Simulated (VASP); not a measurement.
# Sn (Im-3m) in VASP: further runs

Runs on Sn. Level: LDA. Tasks: relaxation of cell and atoms, single point.

Program: VASP 6.6.1. These are calculated values, not measurements. Logs are shortened: lines on timing, memory, paths and dates and some standing lists are left out, and cuts for length are marked.

## Step 1: The cell of the first run

It takes space group Im-3m (No. 229, cubic). The conventional cell has a = 2.981 Å, b = 2.981 Å, c = 2.981 Å, α = 90.00°, β = 90.00°, γ = 90.00°. Sn (site symmetry m-3m) has 14 Sn at 2.58 to 2.98 Å within 3.4 Å.

This isn't the form of Sn at room conditions, which is tetragonal (white tin).

## Step 2: Relaxation of cell and atoms, LDA, target pressure 190 GPa, at which the enthalpy is minimised

Input file INCAR:

```
ALGO     = Normal         # electronic algorithm
EDIFF    = 1E-7           # SCF threshold, eV
EDIFFG   = -0.002         # ionic threshold
ENCUT    = 500            # plane-wave cutoff, eV
GGA      = CA             # functional
GGA_COMPAT= F            
IBRION   = 2              # ionic algorithm
ISIF     = 3              # what is computed and relaxed
ISMEAR   = 0              # smearing method
LASPH    = T              # aspherical terms in the spheres
LCHARG   = F              # write CHGCAR
LREAL    = F              # projectors in reciprocal space
LWAVE    = F              # write WAVECAR
NELM     = 120            # most SCF steps
NELMIN   = 4            
NSW      = 100            # ionic steps
PREC     = Accurate       # precision mode
PSTRESS  = 1900.0       
SIGMA    = 0.1            # smearing width, eV
```

Input file KPOINTS:

```
k-points
0
Gamma
  20 20 20
```

Input file POSCAR:

```
Sn
1.0
   -1.4903683660      1.4903683660      1.4903683660
    1.4903683660     -1.4903683660      1.4903683660
    1.4903683660      1.4903683660     -1.4903683660
Sn
1
Direct
    0.0000000000      0.0000000000      0.0000000000
```

Potentials or basis: VASP PAW LDA potentials, release 64 (Sn_d).

The run is started by

```bash
$ cat potpaw_LDA.64/Sn_d/POTCAR > POTCAR
$ mpirun -np 1 vasp_std > vasp.out
```

OUTCAR:

```text
EDIFF = 1E-7
   EDIFFG = -0.002
   ENCUT = 500
   GGA = CA
   IBRION = 2
   ISIF = 3
   ISMEAR = 0
   LASPH = T
   LREAL = F
   NELM = 120
   NELMIN = 4
   NSW = 100
   PREC = Accurate
   PSTRESS = 1900.0

 ion  position               nearest neighbor table
   1  0.000  0.000  0.000-

  LATTYP: Found a body centered cubic cell.
 ALAT       =     2.9807367320

  Lattice vectors:

 A1 = (  -1.4903683660,   1.4903683660,   1.4903683660)
 A2 = (   1.4903683660,  -1.4903683660,   1.4903683660)
 A3 = (   1.4903683660,   1.4903683660,  -1.4903683660)

Analysis of symmetry for initial positions (statically):
=====================================================================
 Subroutine PRICEL returns:
 Original cell was already a primitive cell.

 Routine SETGRP: Setting up the symmetry group for a
 body centered cubic supercell.

 Subroutine GETGRP returns: Found 48 space group operations
 (whereof 48 operations were pure point group operations)
 out of a pool of 48 trial point group operations.

The static configuration has the point symmetry O_h .

Analysis of symmetry for dynamics (positions and initial velocities):
=====================================================================
 Subroutine PRICEL returns:
 Original cell was already a primitive cell.

 Routine SETGRP: Setting up the symmetry group for a
 body centered cubic supercell.

 Subroutine GETGRP returns: Found 48 space group operations
 (whereof 48 operations were pure point group operations)
 out of a pool of 48 trial point group operations.

The dynamic configuration has the point symmetry O_h .

 Subroutine INISYM returns: Found 48 space group operations
 (whereof 48 operations are pure point group operations),
 and found     1 'primitive' translations

----------------------------------------------------------------------------------------

                                     Primitive cell

  volume of cell :      13.2416

  direct lattice vectors                    reciprocal lattice vectors
    -1.490368366  1.490368366  1.490368366     0.000000000  0.335487529  0.335487529
     1.490368366 -1.490368366  1.490368366     0.335487529  0.000000000  0.335487529
     1.490368366  1.490368366 -1.490368366     0.335487529  0.335487529  0.000000000

  length of vectors
     2.581393732  2.581393732  2.581393732     0.474451013  0.474451013  0.474451013

  position of ions in fractional coordinates (direct lattice)
     0.000000000  0.000000000  0.000000000

  ion indices of the primitive-cell ions
   primitive index   ion index
                 1           1

----------------------------------------------------------------------------------------

 KPOINTS: k-points

Automatic generation of k-mesh.
 Grid dimensions read from file:
 generate k-points for:   20   20   20

 Generating k-lattice:

  Cartesian coordinates                     Fractional coordinates (reciprocal lattice)
     0.000000000  0.016774376  0.016774376     0.050000000  0.000000000  0.000000000
     0.016774376  0.000000000  0.016774376     0.000000000  0.050000000  0.000000000
     0.016774376  0.016774376  0.000000000     0.000000000  0.000000000  0.050000000

  Length of vectors
     0.023722551  0.023722551  0.023722551

  Shift w.r.t. Gamma in fractional coordinates (k-lattice)
     0.000000000  0.000000000  0.000000000

 Subroutine IBZKPT returns following result:
 ===========================================

 Found    256 irreducible k-points:

 Following reciprocal coordinates:
            Coordinates               Weight
  0.000000  0.000000  0.000000      1.000000
  0.050000  0.000000  0.000000     12.000000
  0.100000  0.000000  0.000000     12.000000
  0.150000  0.000000  0.000000     12.000000
  0.200000  0.000000  0.000000     12.000000
  0.250000  0.000000  0.000000     12.000000
[... 16 lines left out ...]
  0.200000  0.100000  0.000000     48.000000
  0.250000  0.100000  0.000000     48.000000
 [... further k-points ...]
   k-points           NKPTS =    256   k-points in BZ     NKDIM =    256   number of bands    NBANDS=     11
   number of dos      NEDOS =    301   number of ions     NIONS =      1
   total plane-waves  NPLWV =   8000
   dimension x,y,z NGX =    20 NGY =   20 NGZ =   20
   dimension x,y,z NGXF=    40 NGYF=   40 NGZF=   40
   ions per type =               1
   NGX,Y,Z   is equivalent  to a cutoff of  12.88, 12.88, 12.88 a.u.
   NGXF,Y,Z  is equivalent  to a cutoff of  25.76, 25.76, 25.76 a.u.
 SYSTEM =  unknown system
   PREC   = accura    normal or accurate (medium, high low for compatibility)
   ISTART =      0    job   : 0-new  1-cont  2-samecut
   ICHARG =      2    charge: 1-file 2-atom 10-const
   ISPIN  =      1    spin polarized calculation?
   LNONCOLLINEAR =      F non collinear calculations
   LSORBIT =      F    spin-orbit coupling
   LASPH  =      T    aspherical Exc in radial PAW
   ENCUT  =  500.0 eV  36.75 Ry    6.06 a.u.   4.71  4.71  4.71*2*pi/ulx,y,z
   NELM   =    120;   NELMIN=  4; NELMDL= -5     # of ELM steps
   EDIFF  = 0.1E-06   stopping-criterion for ELM
   LREAL  =      F    real-space projection
   EDIFFG = -.2E-02   stopping-criterion for IOM
   NSW    =    100    number of steps for IOM
   IBRION =      2    ionic relax: 0-MD 1-quasi-New 2-CG
   NFREE  =      1    steps in history (QN), initial steepest desc. (CG)
   ISIF   =      3    stress and relaxation
   ISYM   =      2    0-nonsym 1-usesym 2-fastsym
   POTIM  = 0.5000    time-step for ionic-motion
   TEBEG  =    0.0;   TEEND  =   0.0 temperature during run
   PSTRESS= 1900.0 pullay stress
   NELECT =      14.0000    total number of electrons
   NUPDOWN=      -1.0000    fix difference up-down
   EMIN   =  10.00;   EMAX   =-10.00  energy-range for DOS
   EFERMI =   0.00;   METHOD = LEGACY
   ISMEAR =     0;   SIGMA  =   0.10  broadening in eV -4-tet -1-fermi 0-gaus
   EFERMI_NEDOS =   21; number of points for ismear=-14 and -15
   IALGO  =     38    algorithm
   IMIX   =      4    mixing-type and parameters
     AMIX     =   0.40;   BMIX     =  1.00
     AMIX_MAG =   1.60;   BMIX_MAG =  1.00
  volume/ion in A,a.u.               =      13.24        89.36
  Fermi-wavevector in a.u.,A,eV,Ry     =   1.667774  3.151636 37.844202  2.781470
  Thomas-Fermi vector in A             =   2.753737
   LORBIT       =      0    0 simple, 1 ext, 2 COOP (PROOUT), +10 PAW based schemes
   GGA     = CA    functional components
   LHFCALC =     F    Hartree Fock is set to
   AEXX    =    0.0000 exact exchange contribution
   IVDW    =     0    specifies the selected vdW correction
   LEPSILON=     F    determine dielectric tensor
   LRPA    =     F    only Hartree local field effects (RPA)
 conjugate gradient relaxation of ions
 non-spin polarized calculation
 Gauss-broadening in eV      SIGMA  =   0.10
  energy-cutoff  :      500.00
  volume of cell :       13.24
 maximum number of plane-waves:       370
   NGX =  9   NGY =  9   NGZ =  9

--------------------------------------- Ionic step        1  -------------------------------------------

 number of electron      13.9999992 magnetization

 Free energy of the ion-electron system (eV)
  ---------------------------------------------------
  ext. energy  EPLUGINS =         0.00000000
  ---------------------------------------------------
  free energy    TOTEN  =        -0.55526422 eV

  energy without entropy =       -0.55334764  energy(sigma->0) =       -0.55430593

------------------------ aborting loop because EDIFF is reached ----------------------------------------

  FORCE on cell =-STRESS in cart. coord.  units (eV):
  Direction    XX          YY          ZZ          XY          YZ          ZX
  --------------------------------------------------------------------------------------
  -------------------------------------------------------------------------------------
  Total       15.8528373     15.8528373     15.8528373      0.0000000     -0.0000000     -0.0000000
  in kB     1918.1241901   1918.1241901   1918.1241901      0.0000000     -0.0000000     -0.0000000
  external PRESSURE =      18.1241901 kB  Pullay stress =    1900.0000000 kB
[... 96 lines left out ...]
  enthalpy is  TOTEN    =        15.1475843587 eV   P V=       15.7419892374

--------------------------------------- Ionic step        4  -------------------------------------------

 number of electron      13.9999993 magnetization

 Free energy of the ion-electron system (eV)
  ---------------------------------------------------
  ext. energy  EPLUGINS =         0.00000000
  ---------------------------------------------------
  free energy    TOTEN  =        -0.59518445 eV

  energy without entropy =       -0.59326976  energy(sigma->0) =       -0.59422710

 E-fermi :  20.5633     XC(G=0): -14.4571

 val. band max:       20.5581134535   @ k =   0.2000   0.2000   0.1000
 cond. band min:      20.5848683665   @ k =   0.3500   0.2000   0.0000
 fundamental gap:      0.0267549130
 Fermi energy:        20.5632542156

 k-point     1 :       0.0000    0.0000    0.0000
  band No.  band energies     occupation
      1      -2.8609      2.00000
      2      -2.8609      2.00000
      3      -2.8609      2.00000
      4      -1.9040      2.00000
      5      -1.9040      2.00000
      6       1.7460      2.00000
      7      32.7299      0.00000
      8      32.7299      0.00000
      9      32.7299      0.00000
     10      37.6440      0.00000
     11      37.6440      0.00000
[... 309 lines left out ...]
 k-point    24 :       0.2500    0.1000    0.0000
  band No.  band energies     occupation
      1      -3.1139      2.00000
      2      -2.9232      2.00000
      3      -2.0635      2.00000
      4      -1.9545      2.00000
      5      -1.8456      2.00000
      6       5.7281      2.00000
      7      21.4039      0.00000
      8      26.2022      0.00000
      9      28.8384      0.00000
     10      33.3247      0.00000
     11      36.6558      0.00000

 [... further k-points ...]
[... 5 lines left out ...]
  --------------------------------------------------------------------------------------
  -------------------------------------------------------------------------------------
  Total       15.7419414     15.7419414     15.7419414      0.0000000      0.0000000     -0.0000000
  in kB     1899.9001425   1899.9001425   1899.9001425      0.0000000      0.0000000     -0.0000000
  external PRESSURE =      -0.0998575 kB  Pullay stress =    1900.0000000 kB
[... 16 lines left out ...]
  FREE ENERGIE OF THE ION-ELECTRON SYSTEM (eV)
  ---------------------------------------------------
  free  energy   TOTEN  =        -0.5951844539 eV

  energy  without entropy=       -0.5932697552  energy(sigma->0) =       -0.59422710

  enthalpy is  TOTEN    =        15.1475843216 eV   P V=       15.7427687754

 reached required accuracy - stopping structural energy minimisation
```

Run time: 77 s. Hardware: 1 thread of Intel Xeon 8481C, shared host; peak memory 0.16 GiB.

Results:

| Quantity | Value |
| --- | --- |
| Free energy | -0.5952 eV |
| Relaxed volume | 13.28 Å³/atom |
| Relaxed cell | a = 2.584 Å, b = 2.584 Å, c = 2.584 Å, α = 109.47°, β = 109.47°, γ = 109.47° |
| Space group after relaxing (to 0.1 Å) | Im-3m (No. 229) |
| Energy change on relaxing (the run minimises the enthalpy) | -39.9 meV/atom |
| Ionic steps | 4 |
| Pressure after relaxing | 190.0 GPa |
| Band gap on the k mesh | zero (bands 7 and 8 overlap by 17.25 eV) |

Step by step:
```tsv
step	energy change (eV)	largest force (eV/Å)	pressure (GPa)	volume (Å³)
1	0.0000	0.0000	191.81	13.24
2	-0.3319	0.0000	176.11	13.53
3	-0.0391	0.0000	190.03	13.27
4	-0.0399	0.0000	189.99	13.28
```

Final structure:
```
CELL_PARAMETERS angstrom
-1.49162 1.49162 1.49162
1.49162 -1.49162 1.49162
1.49162 1.49162 -1.49162
ATOMIC_POSITIONS crystal
Sn 0.00000 0.00000 0.00000
```

Levels at points of the mesh, in eV from the Fermi level:
```csv
k point,band 4,band 5,band 6,band 7,band 8,band 9,band 10,band 11
"(0.00, 0.00, 0.00)",-22.47,-22.47,-18.82,12.17,12.17,12.17,17.08,17.08
"(0.50, 0.00, 0.00)",-22.45,-21.84,-9.61,-7.51,6.35,6.47,11.93,13.91
"(0.50, 0.50, 0.50)",-22.00,-22.00,-1.95,-1.95,-1.95,3.59,4.15,4.15
```

Caveat: the cell is relaxed towards a set pressure, so the run minimises the enthalpy, not the energy; spin-orbit coupling is left out, which moves the levels of the heavy elements.

## Step 3: Single point, LDA

This run uses another cell than the first one, of 27.20 Å³/atom.

Input file INCAR:

```
ALGO     = Normal         # electronic algorithm
EDIFF    = 1E-6           # SCF threshold, eV
ENCUT    = 500            # plane-wave cutoff, eV
GGA      = CA             # functional
GGA_COMPAT= False        
ISIF     = 2              # what is computed and relaxed
ISMEAR   = 0              # smearing method
LASPH    = True           # aspherical terms in the spheres
LCHARG   = False          # write CHGCAR
LREAL    = False          # projectors in reciprocal space
LWAVE    = False          # write WAVECAR
NBANDS   = 13             # bands
NELM     = 120            # most SCF steps
PREC     = Accurate       # precision mode
SIGMA    = 0.1            # smearing width, eV
```

Input file KPOINTS:

```
k-points
0
Gamma
  6 6 6
```

Input file POSCAR:

```
Sn
1.0
   -1.8946518192      1.8946518192      1.8946518192
    1.8946518192     -1.8946518192      1.8946518192
    1.8946518192      1.8946518192     -1.8946518192
Sn
1
Direct
    0.0000000000      0.0000000000      0.0000000000
```

Potentials or basis: VASP PAW LDA potentials, release 64 (Sn_d).

The run is started by

```bash
$ cat potpaw_LDA.64/Sn_d/POTCAR > POTCAR
$ mpirun -np 1 vasp_std > vasp.out
```

Run time: 3.1 s. Hardware: 1 thread of Intel Xeon 8481C, shared host; peak memory 0.12 GiB.

It converged, with:

- Free energy: -4.4506 eV
- Pressure: -3.5 GPa
- Band gap on the k mesh: zero (bands 7 and 8 overlap by 10.25 eV)

Levels at points of the mesh, in eV from the Fermi level:
| k point | band 3 | band 4 | band 5 | band 6 | band 7 | band 8 | band 9 | band 10 | band 11 | band 12 |
| --- | --- | --- | --- | --- | --- | --- | --- | --- | --- | --- |
| (0.00, 0.00, 0.00) | -21.59 | -21.44 | -21.44 | -11.23 | 7.69 | 7.69 | 7.69 | 12.08 | 12.08 | 12.08 |
| (0.50, 0.00, 0.00) | -21.45 | -21.45 | -21.36 | -6.61 | -4.52 | 3.40 | 5.27 | 7.89 | 8.22 | 14.82 |
| (0.50, 0.50, 0.50) | -21.38 | -21.38 | -21.38 | -2.75 | -0.62 | -0.62 | -0.62 | 3.83 | 3.83 | 18.08 |

Caveat: the k points lie up to 0.39 Å⁻¹ apart, too coarse for converged energies and pressures of a metal; spin-orbit coupling is left out, which moves the levels of the heavy elements.

(Continued in part 2 of 2.)

The gap in the log of VASP goes by the Fermi energy; the results here count the filled bands.